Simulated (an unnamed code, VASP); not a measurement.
## One calculation of LaLuAs2, two programs

The input INCAR:

```
  ALGO = Normal
  EDIFF = 1E-6
  ENCUT = 510
  GGA = PE
  GGA_COMPAT = False
  ISIF = 2
  ISMEAR = -1
  LASPH = True
  LCHARG = False
  LMAXMIX = 6
  LREAL = False
  LWAVE = False
  NBANDS = 41
  NELM = 200
  PREC = Accurate
  SIGMA = 0.02
```

KPOINTS

```
k-points
0
Gamma
  6 6 4
```

Contents of POSCAR:

```
LaLuAs2
1.0
    4.2706820446      0.0000000000      0.0000000000
    0.0000000000      4.2706820446      0.0000000000
    0.0000000000      0.0000000000      6.0133598941
La As Lu
1 2 1
Direct
    0.0000000000      0.0000000000      0.0000000000
    0.0000000000      0.0000000000      0.5000000000
    0.5000000000      0.5000000000      0.0000000000
    0.5000000000      0.5000000000      0.5000000000
```

Input for the unnamed code:

```yaml
crystal:
  lattice:
    - [4.2706820446, 0.0, 0.0]
    - [0.0, 4.2706820446, 0.0]
    - [0.0, 0.0, 6.0133598941]
  atoms:
    - { symbol: La, position: [0.0, 0.0, 0.0] }
    - { symbol: As, position: [0.0, 0.0, 0.5] }
    - { symbol: Lu, position: [0.5, 0.5, 0.5] }
    - { symbol: As, position: [0.5, 0.5, 0.0] }
kpoints:
  mp_grid: { grid: [6, 6, 4] }
hamiltonian:
  xc: pbe
scf:
  occupations: { method: fermi_dirac, width: 0.02 }
  n_extra_bands: 5
output:
  forces: true
  stress: true
  eigenvalues: true
```

Alike in both runs: task single point; functional PBE; k mesh 6 × 6 × 4; occupations fermi-dirac, width 0.02 eV; no spin polarisation.

|  | VASP | unnamed code |
| --- | --- | --- |
| version | VASP 6.6.1 | unnamed code |
| potentials or method | VASP PAW PBE potentials, release 64 (La, As_d, Lu) | plane waves, PAW |
| plane-wave cutoff (eV) | 510 | 420 |
| valence electrons in the cell | 66 | 66 |

```tsv
	VASP	unnamed code	unnamed code less VASP
pressure (GPa)	-1.9	-1.9	-0.05
```

Spin-orbit coupling is off throughout.

Cost of the runs:

|  | unnamed code | VASP |
| --- | --- | --- |
| wall time | 7 s | not given |
| run on | 2 threads | 1 core |
| processor | Arm Neoverse V1 | AMD EPYC 9R45 (Zen 5) |
| launch command | `dft run input.yaml --threads 2 --pin off --max-ram 2764MiB --backend cpu --events-out ev --progress --plain --runs-dir out` | `mpirun -np 1 vasp_std > vasp.out` |

Each run was timed once on a shared host, so it is rough. A time includes anything else that the run computed. The unnamed code was a development build. These times show the scale of the cost.
